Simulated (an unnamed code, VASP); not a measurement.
**MgS in VASP and in the unnamed code**

POSCAR

```
MgS
1.0
    0.0000000000      2.6015179362      2.6015179362
    2.6015179362      0.0000000000      2.6015179362
    2.6015179362      2.6015179362      0.0000000000
Mg S
1 1
Direct
    0.0000000000      0.0000000000      0.0000000000
    0.5000000000      0.5000000000      0.5000000000
```

Contents of INCAR.step1:

```
SYSTEM = MgS
PREC = Accurate ; ENCUT = 520
ISMEAR = 0 ; SIGMA = 0.01
LREAL = .FALSE. ; LASPH = .TRUE.
NELM = 80 ; NBANDS = 11
GGA = PE ; ALGO = Normal
EDIFF = 1E-4 ; LWAVE = .TRUE.
LCHARG = .FALSE.
```

The input INCAR.step2:

```
SYSTEM = MgS
PREC = Accurate ; ENCUT = 520
EDIFF = 1E-6 ; ISMEAR = 0
SIGMA = 0.01 ; LREAL = .FALSE.
LASPH = .TRUE. ; NELM = 80
ALGO = Normal ; ISIF = 2
LWAVE = .FALSE. ; LCHARG = .FALSE.
METAGGA = R2SCAN ; LMIXTAU = .TRUE.
NBANDS = 11 ; ISTART = 1
```

File KPOINTS:

```
regular mesh
0
G
  8 8 8
  0 0 0
```

Input for the unnamed code:

```yaml
crystal:
  lattice:
    - [0.0, 2.6015179362, 2.6015179362]
    - [2.6015179362, 0.0, 2.6015179362]
    - [2.6015179362, 2.6015179362, 0.0]
  atoms:
    - { symbol: Mg, position: [0.0, 0.0, 0.0] }
    - { symbol: S, position: [0.5, 0.5, 0.5] }
kpoints:
  mp_grid: { grid: [8, 8, 8] }
  band_path:
    path:
      - [0.0, 0.0, 0.0]
      - [0.5, 0.0, 0.5]
      - [0.625, 0.25, 0.625]
      - [0.375, 0.375, 0.75]
      - [0.5, 0.5, 0.5]
      - [0.5, 0.25, 0.75]
      - [0.0, 0.5, 0.5]
    npoints: 1
hamiltonian:
  xc: r2scan
scf:
  occupations: { method: fixed }
  n_extra_bands: 4
output:
  forces: true
  stress: true
  eigenvalues: true
```

Alike in both runs: task single point; functional r2SCAN; k mesh 8 × 8 × 8; no spin polarisation.

|  | VASP | unnamed code |
| --- | --- | --- |
| version | VASP 6.6.1 | unnamed code |
| potentials or method | VASP PAW PBE potentials, release 64 (Mg, S) | plane waves, PAW |
| plane-wave cutoff (eV) | 520 | 500 |
| occupations | gaussian, width 0.01 eV | fixed |
| valence electrons in the cell | 8 | 16 |

```csv
,VASP,unnamed code,unnamed code less VASP
gap on the k mesh at the Fermi level (eV),3.43,3.46,+0.029
pressure (GPa),-0.5,0.0,+0.47
```

VASP's potentials were made for PBE, not for r2SCAN. VASP's potentials hold 8 valence electrons a cell and the unnamed code's 16, so a difference there can come from the potentials and not from the codes.

Run times:

- unnamed code: 1.8 s of wall time on 2 threads of an Intel Xeon Platinum 8259CL (Skylake/Cascade Lake), started by `dft run input.yaml --threads 2 --pin off --max-ram 2211MiB --backend cpu --events-out ev --progress --plain --runs-dir out`.

Each time is that of a single run on a shared host, so it is rough. A run may also have computed things that aren't shown. The unnamed code was a development build. These times show the scale of the cost.
